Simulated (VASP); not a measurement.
Input of a VASP 6.6.1 run:

Contents of INCAR:

```
PREC     = Accurate       # precision mode
ENCUT    = 520            # plane-wave cutoff, eV
EDIFF    = 1E-6           # SCF threshold, eV
ISMEAR   = 0              # smearing method
SIGMA    = 0.1            # smearing width, eV
LREAL    = F              # projectors in reciprocal space
LASPH    = T              # aspherical terms in the spheres
NELM     = 100            # most SCF steps
ALGO     = Normal         # electronic algorithm
ISIF     = 2              # what is computed and relaxed
LWAVE    = F              # write WAVECAR
LCHARG   = T              # write CHGCAR
GGA      = PE             # functional
LELF     = T              # ELF
LVHAR    = T            
NBANDS   = 20             # bands
```

The input KPOINTS:

```
regular mesh
0
Gamma
  6 6 4
```

Contents of POSCAR:

```
InO2
1.0
    3.3310037900      0.0000000000      0.0000000000
   -1.6655018900      2.8847339000      0.0000000000
    0.0000000000      0.0000000000      4.3977168400
In O
1 2
Direct
    0.0000000000      0.0000000000      0.1322835400
    0.0000000000      0.0000000000      0.6404785100
    0.6666666700      0.3333333300      0.9879612000
```

Potentials or basis: VASP PAW PBE potentials, release 64 (In_d, O).

Run with:

```sh
$ cat potpaw_PBE.64/In_d/POTCAR potpaw_PBE.64/O/POTCAR > POTCAR
$ mpirun -np 1 vasp_std > vasp.out
```

(1) Predict the pressure.

(2) Predict the largest force.

## Answers

(1) 15.9 GPa.

(2) 2.828 eV/Å.

Caveat: the k points lie up to 0.36 Å⁻¹ apart; an odd number of electrons without spin polarisation forces a metal; a magnetic or distorted state may lie lower.

The PBE single point behind this (3 atoms in its input) needed 15 s of wall time on one MPI rank of Intel Xeon 6975P-C. The host was shared with other jobs.
